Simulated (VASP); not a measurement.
Here is a VASP 6.6.1 calculation.

The input POSCAR:

```
CaO
1.0
    0.0000000000      2.4150559802      2.4150559802
    2.4150559802      0.0000000000      2.4150559802
    2.4150559802      2.4150559802      0.0000000000
Ca O
1 1
Direct
    0.0000000000      0.0000000000      0.0000000000
    0.5000000000      0.5000000000      0.5000000000
```

INCAR.step1

```
SYSTEM = CaO
ALGO = Normal
EDIFF = 1E-5
ENCUT = 660
GGA = PE
GGA_COMPAT = .False.
ISMEAR = 0
LASPH = .True.
LCHARG = .False.
LREAL = .False.
LWAVE = .True.
NBANDS = 15
NELM = 120
PREC = Accurate
SIGMA = 0.02
```

Contents of INCAR.step2:

```
SYSTEM = CaO
ALGO = Normal
EDIFF = 1E-6
ENCUT = 660
GGA_COMPAT = .False.
ISIF = 2
ISMEAR = 0
ISTART = 1
LASPH = .True.
LCHARG = .False.
LMIXTAU = .True.
LREAL = .False.
LWAVE = .False.
METAGGA = R2SCAN
NBANDS = 15
NELM = 120
PREC = Accurate
SIGMA = 0.02
```

The input KPOINTS:

```
k-points
0
Gamma
  8 8 8
  0 0 0
```

Potentials or basis: VASP PAW PBE potentials, release 64 (Ca_sv, O).

Launch:

```sh
$ cat potpaw_PBE.64/Ca_sv/POTCAR potpaw_PBE.64/O/POTCAR > POTCAR
$ cp INCAR.step1 INCAR
$ mpirun -np 1 vasp_std > vasp.out
$ cp INCAR.step2 INCAR
$ mpirun -np 1 vasp_std > vasp.out
```

Q: Estimate the pressure.

A: -1.6 GPa.

Q: Predict the band gap on the k mesh.

A: 4.19 eV (least direct gap 4.57 eV).

Caveat: the PAW data sets were made with another functional, which shifts forces and pressure a little. A k mesh can miss the band edges.

Run time: the r2SCAN single point behind this (2 atoms in its input) took 74 s (wall time) on one MPI rank of Intel Xeon Platinum 8259CL (Skylake/Cascade Lake). The host was shared with other jobs, which can slow a run.
